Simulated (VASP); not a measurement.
# CsI in VASP: notebook, part 2 of 2

VASP 6.6.1. The steps go on from the part before.

## Step 3: Single point, PBE+D3(BJ)

This run uses another cell than the first one, of 68.47 Å³/atom, 1.180 times its volume.

INCAR

```
SYSTEM = CsI
  PREC = Accurate
  ENCUT = 400
  EDIFF = 1E-6
  ISMEAR = -1
  SIGMA = 0.15
  LREAL = .False.
  LASPH = .True.
  NELM = 120
  ALGO = Normal
  ISIF = 2
  LWAVE = .False.
  LCHARG = .False.
  GGA = PE
  IVDW = 12
  NBANDS = 15
  GGA_COMPAT = .False.
  NELMDL = -8
```

KPOINTS

```
Automatic mesh
0
Gamma
  3 3 3
  0 0 0
```

POSCAR

```
CsI
1.0
    4.5667000000      0.0000000000      0.0000000000
    0.0000000000      4.5667000000      0.0000000000
    0.0000000000      0.0000000000      6.5667000000
Cs I
1 1
Direct
    0.0000000000      0.0000000000      0.0000000000
    0.5000000000      0.5000000000      0.3477165091
```

Potentials or basis: VASP PAW PBE potentials, release 64 (Cs_sv, I).

Run with:

```bash
cat potpaw_PBE.64/Cs_sv/POTCAR potpaw_PBE.64/I/POTCAR > POTCAR
mpirun -np 1 vasp_std > vasp.out
```

OUTCAR:

```text
SYSTEM = CsI
   PREC = Accurate
   ENCUT = 400
   EDIFF = 1E-6
   ISMEAR = -1
   LREAL = .False.
   LASPH = .True.
   NELM = 120
   ISIF = 2
   GGA = PE
   IVDW = 12
   NELMDL = -8
 IVDW          = 12

 ion  position               nearest neighbor table
   1  0.000  0.000  0.000-
   2  0.500  0.500  0.348-

  LATTYP: Found a simple tetragonal cell.
 ALAT       =     4.5667000000
 C/A-ratio  =     1.4379530076

  Lattice vectors:

 A1 = (   4.5667000000,   0.0000000000,   0.0000000000)
 A2 = (   0.0000000000,   4.5667000000,   0.0000000000)
 A3 = (   0.0000000000,   0.0000000000,   6.5667000000)

Analysis of symmetry for initial positions (statically):
=====================================================================
 Subroutine PRICEL returns:
 Original cell was already a primitive cell.

 Routine SETGRP: Setting up the symmetry group for a
 simple tetragonal supercell.

 Subroutine GETGRP returns: Found  8 space group operations
 (whereof  8 operations were pure point group operations)
 out of a pool of 16 trial point group operations.

The static configuration has the point symmetry C_4v.

Analysis of symmetry for dynamics (positions and initial velocities):
=====================================================================
 Subroutine PRICEL returns:
 Original cell was already a primitive cell.

 Routine SETGRP: Setting up the symmetry group for a
 simple tetragonal supercell.

 Subroutine GETGRP returns: Found  8 space group operations
 (whereof  8 operations were pure point group operations)
 out of a pool of 16 trial point group operations.

The dynamic configuration has the point symmetry C_4v.

 Subroutine INISYM returns: Found  8 space group operations
 (whereof  8 operations are pure point group operations),
 and found     1 'primitive' translations

----------------------------------------------------------------------------------------

                                     Primitive cell

  volume of cell :     136.9469

  direct lattice vectors                    reciprocal lattice vectors
     4.566700000  0.000000000  0.000000000     0.218976504  0.000000000  0.000000000
     0.000000000  4.566700000  0.000000000     0.000000000  0.218976504  0.000000000
     0.000000000  0.000000000  6.566700000     0.000000000  0.000000000  0.152283491

  length of vectors
     4.566700000  4.566700000  6.566700000     0.218976504  0.218976504  0.152283491

  position of ions in fractional coordinates (direct lattice)
     0.000000000  0.000000000  0.000000000
     0.500000000  0.500000000  0.347716509

  ion indices of the primitive-cell ions
   primitive index   ion index
                 1           1
                 2           2

----------------------------------------------------------------------------------------

 KPOINTS: Automatic mesh

Automatic generation of k-mesh.
 Grid dimensions read from file:
 generate k-points for:    3    3    3

 Generating k-lattice:

  Cartesian coordinates                     Fractional coordinates (reciprocal lattice)
     0.072992168  0.000000000  0.000000000     0.333333333  0.000000000  0.000000000
     0.000000000  0.072992168  0.000000000     0.000000000  0.333333333  0.000000000
     0.000000000  0.000000000  0.050761164     0.000000000  0.000000000  0.333333333

  Length of vectors
     0.072992168  0.072992168  0.050761164

  Shift w.r.t. Gamma in fractional coordinates (k-lattice)
     0.000000000  0.000000000  0.000000000

 Subroutine IBZKPT returns following result:
 ===========================================

 Found      6 irreducible k-points:

 Following reciprocal coordinates:
            Coordinates               Weight
  0.000000  0.000000  0.000000      1.000000
  0.333333  0.000000  0.000000      4.000000
  0.333333  0.333333  0.000000      4.000000
  0.000000  0.000000  0.333333      2.000000
  0.333333  0.000000  0.333333      8.000000
  0.333333  0.333333  0.333333      8.000000
   k-points           NKPTS =      6   k-points in BZ     NKDIM =      6   number of bands    NBANDS=     15
   number of dos      NEDOS =    301   number of ions     NIONS =      2
   total plane-waves  NPLWV =  43200
   dimension x,y,z NGX =    30 NGY =   30 NGZ =   48
   dimension x,y,z NGXF=    60 NGYF=   60 NGZF=   96
   ions per type =               1   1
   NGX,Y,Z   is equivalent  to a cutoff of  10.92, 10.92, 12.15 a.u.
   NGXF,Y,Z  is equivalent  to a cutoff of  21.84, 21.84, 24.30 a.u.
 SYSTEM =  CsI
   PREC   = accura    normal or accurate (medium, high low for compatibility)
   ISTART =      0    job   : 0-new  1-cont  2-samecut
   ICHARG =      2    charge: 1-file 2-atom 10-const
   ISPIN  =      1    spin polarized calculation?
   LNONCOLLINEAR =      F non collinear calculations
   LSORBIT =      F    spin-orbit coupling
   LASPH  =      T    aspherical Exc in radial PAW
   ENCUT  =  400.0 eV  29.40 Ry    5.42 a.u.   7.45  7.45 10.71*2*pi/ulx,y,z
   NELM   =    120;   NELMIN=  2; NELMDL= -8     # of ELM steps
   EDIFF  = 0.1E-05   stopping-criterion for ELM
   LREAL  =      F    real-space projection
   EDIFFG = 0.1E-04   stopping-criterion for IOM
   NSW    =      0    number of steps for IOM
   IBRION =     -1    ionic relax: 0-MD 1-quasi-New 2-CG
   NFREE  =      0    steps in history (QN), initial steepest desc. (CG)
   ISIF   =      2    stress and relaxation
   ISYM   =      2    0-nonsym 1-usesym 2-fastsym
   POTIM  = 0.5000    time-step for ionic-motion
   TEBEG  =    0.0;   TEEND  =   0.0 temperature during run
   PSTRESS=    0.0 pullay stress
   NELECT =      16.0000    total number of electrons
   NUPDOWN=      -1.0000    fix difference up-down
   EMIN   =  10.00;   EMAX   =-10.00  energy-range for DOS
   EFERMI =   0.00;   METHOD = LEGACY
   ISMEAR =    -1;   SIGMA  =   0.15  broadening in eV -4-tet -1-fermi 0-gaus
   EFERMI_NEDOS =   21; number of points for ismear=-14 and -15
   IALGO  =     38    algorithm
   IMIX   =      4    mixing-type and parameters
     AMIX     =   0.40;   BMIX     =  1.00
     AMIX_MAG =   1.60;   BMIX_MAG =  1.00
  volume/ion in A,a.u.               =      68.47       462.08
  Fermi-wavevector in a.u.,A,eV,Ry     =   0.800321  1.512387  8.714714  0.640513
  Thomas-Fermi vector in A             =   1.907594
   LORBIT       =      0    0 simple, 1 ext, 2 COOP (PROOUT), +10 PAW based schemes
   GGA     = PE    functional components
   LHFCALC =     F    Hartree Fock is set to
   AEXX    =    0.0000 exact exchange contribution
   IVDW    =    12    specifies the selected vdW correction
   LEPSILON=     F    determine dielectric tensor
   LRPA    =     F    only Hartree local field effects (RPA)
 non-spin polarized calculation
  energy-cutoff  :      400.00
  volume of cell :      136.95
 maximum number of plane-waves:      2514
 NGX is ok and might be reduce to    30
   NGX = 15   NGY = 15   NGZ = 21

 number of electron      16.0000005 magnetization

 Free energy of the ion-electron system (eV)
  ---------------------------------------------------
  ext. energy  EPLUGINS =         0.00000000
  ---------------------------------------------------
  free energy    TOTEN  =        -4.94440802 eV

  energy without entropy =       -4.94403074  energy(sigma->0) =       -4.94421938

 E-fermi :   0.9228     XC(G=0):  -6.2184

 val. band max:       -0.4321722220   @ k =   0.3333   0.0000   0.3333
 cond. band min:       1.8617700214   @ k =   0.0000   0.0000   0.0000
 fundamental gap:      2.2939422433
 Fermi energy:         0.9228054100

 k-point     1 :       0.0000    0.0000    0.0000
  band No.  band energies     occupation
      1     -21.9850      2.00000
      2     -11.0543      2.00000
      3      -8.6826      2.00000
      4      -8.6599      2.00000
      5      -8.6599      2.00000
      6      -1.4040      2.00000
      7      -0.4817      1.99983
      8      -0.4817      1.99983
      9       1.8618      0.00382
     10       3.4193      0.00000
     11       4.0590      0.00000
     12       6.1777      0.00000
     13       6.1777      0.00000
     14       6.7685      0.00000
[... 77 lines left out ...]
      2     -10.9090      2.00000
      3      -8.8974      2.00000
      4      -8.8760      2.00000
      5      -8.6724      2.00000
      6      -1.3102      2.00000
      7      -1.2464      2.00000
      8      -1.2002      2.00000
      9       3.7204      0.00000
     10       4.5776      0.00000
     11       4.8101      0.00000
     12       5.2115      0.00000
     13       5.7663      0.00000
     14       5.8144      0.00000
     15       6.7297      0.00000

------------------------ aborting loop because EDIFF is reached ----------------------------------------

 Edisp (eV)   -0.32944

 E8    (eV) :    -0.1723

  FORCE on cell =-STRESS in cart. coord.  units (eV):
  Direction    XX          YY          ZZ          XY          YZ          ZX
  --------------------------------------------------------------------------------------
  -------------------------------------------------------------------------------------
  Total       0.17101     0.17101    -2.74568     0.00000    -0.00000     0.00000
  in kB       2.00064     2.00064   -32.12245     0.00000    -0.00000     0.00000
  external pressure =       -9.37 kB  Pullay stress =        0.00 kB

 VOLUME and BASIS-vectors are now :
 -----------------------------------------------------------------------------
  energy-cutoff  :      400.00
  volume of cell :      136.95
      direct lattice vectors                 reciprocal lattice vectors
     4.566700000  0.000000000  0.000000000     0.218976504  0.000000000  0.000000000
     0.000000000  4.566700000  0.000000000     0.000000000  0.218976504  0.000000000
     0.000000000  0.000000000  6.566700000     0.000000000  0.000000000  0.152283491

 POSITION                                       TOTAL-FORCE (eV/Angst)
 -----------------------------------------------------------------------------------
      0.00000      0.00000      0.00000         0.000000     -0.000000      0.297564
      2.28335      2.28335      2.28335         0.000000      0.000000     -0.297564
 -----------------------------------------------------------------------------------
    total drift:                               -0.000000     -0.000000      0.000366

  FREE ENERGIE OF THE ION-ELECTRON SYSTEM (eV)
  ---------------------------------------------------
  free  energy   TOTEN  =        -5.2738480129 eV

  energy  without entropy=       -5.2734707390  energy(sigma->0) =       -5.27365938
```

OSZICAR:

```text
N       E                     dE             d eps       ncg     rms          rms(c)
DAV:   1     0.828538206402E+02    0.82854E+02   -0.47734E+03   180   0.682E+02
DAV:   2     0.258980297374E+01   -0.80264E+02   -0.72185E+02   259   0.127E+02
DAV:   3    -0.523796660494E+01   -0.78278E+01   -0.78009E+01   236   0.453E+01
DAV:   4    -0.536361079666E+01   -0.12564E+00   -0.12563E+00   239   0.698E+00
DAV:   5    -0.536449451460E+01   -0.88372E-03   -0.88371E-03   229   0.545E-01
DAV:   6    -0.536452543437E+01   -0.30920E-04   -0.30920E-04   283   0.812E-02
DAV:   7    -0.536452577965E+01   -0.34528E-06   -0.34527E-06   212   0.530E-03
DAV:   8    -0.536452579817E+01   -0.18525E-07   -0.18590E-07   182   0.107E-03    0.182E+00
DAV:   9    -0.505454584704E+01    0.30998E+00   -0.22892E-01   208   0.206E+00    0.123E+00
DAV:  10    -0.493988395321E+01    0.11466E+00   -0.25993E-01   222   0.224E+00    0.781E-01
DAV:  11    -0.494284155759E+01   -0.29576E-02   -0.32054E-02   187   0.955E-01    0.197E-01
DAV:  12    -0.494344997291E+01   -0.60842E-03   -0.46777E-03   243   0.340E-01    0.151E-01
DAV:  13    -0.494438661707E+01   -0.93664E-03   -0.10872E-03   187   0.207E-01    0.805E-02
DAV:  14    -0.494437987265E+01    0.67444E-05   -0.99800E-05   201   0.604E-02    0.122E-02
DAV:  15    -0.494439770441E+01   -0.17832E-04   -0.16149E-05   208   0.231E-02    0.799E-03
DAV:  16    -0.494440669720E+01   -0.89928E-05   -0.98128E-06   194   0.185E-02    0.474E-03
DAV:  17    -0.494440783362E+01   -0.11364E-05   -0.81679E-07   177   0.510E-03    0.217E-03
DAV:  18    -0.494440801586E+01   -0.18224E-06   -0.18919E-07   153   0.253E-03
   1 F= -.52738480E+01 E0= -.52736594E+01  d E =-.377274E-03
```

Wall time 30 s (1 thread of Intel Xeon 8259CL, shared host); peak memory 0.19 GiB.

What came out:

```
Free energy                : -5.2738 eV
Largest force              : 0.298 eV/Å
Band gap on the k mesh     : 2.29 eV, indirect (least direct gap 2.34 eV)
Dispersion energy per atom : -0.165 eV
```

Forces in eV/Å, atoms in the order of the input:
```
Cs   0.000  0.000  0.298
I    0.000  0.000 -0.298
```

Caveat: the k points lie up to 0.46 Å⁻¹ apart; spin-orbit coupling is left out, which moves the levels of the heavy elements.

## Step 4: Single point, PBE+D3(BJ)

This run uses another cell than the first one, of 78.90 Å³/atom, 1.359 times its volume.

INCAR

```
SYSTEM = CsI
ALGO     = Normal         ! electronic algorithm
EDIFF    = 1E-6           ! SCF threshold, eV
ENCUT    = 400            ! plane-wave cutoff, eV
GGA      = PE             ! functional
GGA_COMPAT= .FALSE.      
ISIF     = 2              ! what is computed and relaxed
ISMEAR   = -1             ! smearing method
IVDW     = 12             ! dispersion correction
LASPH    = .TRUE.         ! aspherical terms in the spheres
LCHARG   = .FALSE.        ! write CHGCAR
LREAL    = .FALSE.        ! projectors in reciprocal space
LWAVE    = .FALSE.        ! write WAVECAR
NBANDS   = 15             ! bands
NELM     = 120            ! most SCF steps
NELMDL   = -8           
PREC     = Accurate       ! precision mode
SIGMA    = 0.15           ! smearing width, eV
```

KPOINTS

```
k-points
0
G
  3 3 3
  0 0 0
```

POSCAR

```
CsI
1.0
    4.5667000000      0.0000000000      0.0000000000
    0.0000000000      4.5667000000      0.0000000000
    0.0000000000      0.0000000000      7.5667000000
Cs I
1 1
Direct
    0.0000000000      0.0000000000      0.0000000000
    0.5000000000      0.5000000000      0.3017629878
```

Run with:

```bash
cat potpaw_PBE.64/Cs_sv/POTCAR potpaw_PBE.64/I/POTCAR > POTCAR
mpirun -np 1 vasp_std > vasp.out
```

It took 27 s on 1 thread of Intel Xeon 8259CL, shared host; peak memory 0.2 GiB.

Results (log left out):

```yaml
Free_energy: -5.0193 eV
Largest_force: 0.567 eV/Å
Band_gap_on_the_k_mesh: 1.95 eV, indirect (least direct gap 2.00 eV)
Dispersion_energy_per_atom: -0.141 eV
```

Forces in eV/Å, atoms in the order of the input:
```
Cs   0.000  0.000  0.567
I    0.000  0.000 -0.567
```

Levels at points of the mesh, in eV from the valence-band top:
| k point | band 5 | band 6 | band 7 | band 8 | band 9 | band 10 | band 11 | band 12 |
| --- | --- | --- | --- | --- | --- | --- | --- | --- |
| (0.00, 0.00, 0.00) | -8.55 | -1.07 | -0.05 | -0.05 | 1.95 | 3.57 | 4.32 | 6.12 |

Caveat: the k points lie up to 0.46 Å⁻¹ apart; spin-orbit coupling is left out, which moves the levels of the heavy elements.

## Step 5: Single point, PBE+D3(BJ)

This run uses another cell than the first one, of 99.76 Å³/atom, 1.719 times its volume.

INCAR

```
SYSTEM = CsI
PREC = Accurate ; ENCUT = 400
EDIFF = 1E-6 ; ISMEAR = -1
SIGMA = 0.15 ; LREAL = .FALSE.
LASPH = .TRUE. ; NELM = 120
ALGO = Normal ; ISIF = 2
LWAVE = .FALSE. ; LCHARG = .FALSE.
GGA = PE ; IVDW = 12
NBANDS = 15 ; GGA_COMPAT = .FALSE.
NELMDL = -8
```

KPOINTS

```
Automatic mesh
0
G
  3 3 3
  0 0 0
```

POSCAR

```
CsI
1.0
    4.5667000000      0.0000000000      0.0000000000
    0.0000000000      4.5667000000      0.0000000000
    0.0000000000      0.0000000000      9.5667000000
Cs I
1 1
Direct
    0.0000000000      0.0000000000      0.0000000000
    0.5000000000      0.5000000000      0.2386768687
```

Run with:

```bash
cat potpaw_PBE.64/Cs_sv/POTCAR potpaw_PBE.64/I/POTCAR > POTCAR
mpirun -np 1 vasp_std > vasp.out
```

It took 38 s on 1 thread of Intel Xeon 8259CL, shared host; peak memory 0.22 GiB.

The run converged. Its results:

| Property | Result |
| --- | --- |
| Free energy | -4.7627 eV |
| Largest force | 0.843 eV/Å |
| Band gap on the k mesh | 1.59 eV, indirect (least direct gap 1.65 eV) |
| Dispersion energy per atom | -0.119 eV |

Forces on the atoms (eV/Å):
```
Cs   0.000  0.000  0.843
I    0.000  0.000 -0.843
```

Levels at points of the mesh, in eV from the valence-band top:
```csv
k point,band 4,band 5,band 6,band 7,band 8,band 9,band 10,band 11,band 12,band 13
"(0.00, 0.00, 0.00)",-8.84,-8.84,-1.13,-0.05,-0.05,1.59,3.27,3.72,5.22,5.52
```

Caveat: the k points lie up to 0.46 Å⁻¹ apart; spin-orbit coupling is left out, which moves the levels of the heavy elements.

## Step 6: The runs side by side

```csv
cell,gap on the mesh (eV),largest force (eV/Å)
"a = 4.567, b = 4.567, c = 5.567 Å, 2 atoms",2.91,0.01
"a = 4.567, b = 4.567, c = 6.567 Å, 2 atoms",2.29,0.30
"a = 4.567, b = 4.567, c = 7.567 Å, 2 atoms",1.95,0.57
"a = 4.567, b = 4.567, c = 9.567 Å, 2 atoms",1.59,0.84
```

Alike in all rows: task single point; level PBE+D3(BJ); potentials or basis VASP PAW PBE potentials, release 64 (Cs_sv, I); no spin polarisation; k mesh 3 × 3 × 3; cutoff (eV) 400; smearing fermi-dirac 0.15 eV.

Caveats: all runs use coarse meshes; spin-orbit coupling is left out, which moves the levels of the heavy elements.

Absolute energies hang on the potentials; compare differences alone.
